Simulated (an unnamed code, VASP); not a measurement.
## SnO2 in VASP and in the unnamed code

Contents of INCAR:

```
SYSTEM = SnO2
PREC = Accurate
ENCUT = 520
EDIFF = 1E-6
ISMEAR = 0
SIGMA = 0.05
LREAL = .FALSE.
LASPH = .TRUE.
NELM = 120
ALGO = Normal
ISIF = 2
LWAVE = .FALSE.
LCHARG = .FALSE.
LDIPOL = .TRUE.
IDIPOL = 3
DIPOL = 0.5 0.5 0.256
GGA = PE
IVDW = 12
NBANDS = 20
GGA_COMPAT = .FALSE.
NELMDL = -8
```

The input KPOINTS:

```
regular mesh
0
G
  9 9 1
  0 0 0
```

File POSCAR:

```
SnO2
1.0
    3.0899079648      0.0000000000      0.0000000000
   -1.5449539824      2.6759387929      0.0000000000
    0.0000000000      0.0000000000     22.4214614144
Sn O
1 2
Direct
    0.0000000000      0.0000000000      0.2555750157
    0.3333333333      0.6666666667      0.3104494653
    0.3333333333      0.6666666667      0.2007005662
```

Input for the unnamed code:

```yaml
crystal:
  lattice:
    - [3.0899080686, 0.0, 0.0]
    - [-1.5449540343, 2.6759388827, 0.0]
    - [0.0, 0.0, 22.421460736]
  atoms:
    - { symbol: Sn, position: [0.0, 0.0, 0.2555750159] }
    - { symbol: O, position: [0.3333333333, 0.6666666667, 0.3104494596] }
    - { symbol: O, position: [0.3333333333, 0.6666666667, 0.2007005722] }
basis:
  ecutwfc: 420
kpoints:
  mp_grid: { grid: [9, 9, 1] }
hamiltonian:
  xc: pbe
  pseudopotentials: { kind: paw, paw: { folder: soft_1 } }
  dispersion: d3bj
scf:
  occupations: { method: gaussian, width: 0.05 }
output:
  forces: true
  eigenvalues: true
efield:
  axis: 3
  dipole_correction: true
  ramp_width: 0.04
```

Alike in both runs: task single point; functional PBE; dispersion D3(BJ); k mesh 9 × 9 × 1; occupations gaussian, width 0.05 eV; no spin polarisation.

|  | VASP | unnamed code |
| --- | --- | --- |
| version | VASP 6.6.1 | unnamed code |
| potentials or method | VASP PAW PBE potentials, release 64 (Sn_d, O), cutoff 520 eV | scalar-relativistic, plane waves, PAW |
| valence electrons in the cell | 26 | 26 |

|  | VASP | unnamed code | unnamed code less VASP |
| --- | --- | --- | --- |
| gap on the k mesh at the Fermi level (eV) | 0.66 | 0.69 | +0.032 |
| least direct gap on the mesh (eV) | 1.35 | 1.38 | +0.032 |
| rms of the force components (eV/Å) | 0.035 | 0.000 | -0.0349 |

Atom by atom the forces differ by 0.035 eV/Å (rms over components).

How long it took:

|  | VASP | unnamed code |
| --- | --- | --- |
| wall time | not given | 1.9 s |
| run on | 1 core | 1 thread |
| processor | Intel Xeon 8259CL | AMD EPYC 9R45 (Zen 5) |
| launch command | `mpirun -np 1 vasp_std > vasp.out` | `dft run input.yaml --threads 1 --pin off --max-ram 3072MiB --backend cpu --events-out ev --progress --plain --runs-dir out` |

Each time is that of a single run on a shared host, so it is rough. A time includes anything else that the run computed. The unnamed code was a development build. These times show the scale of the cost.
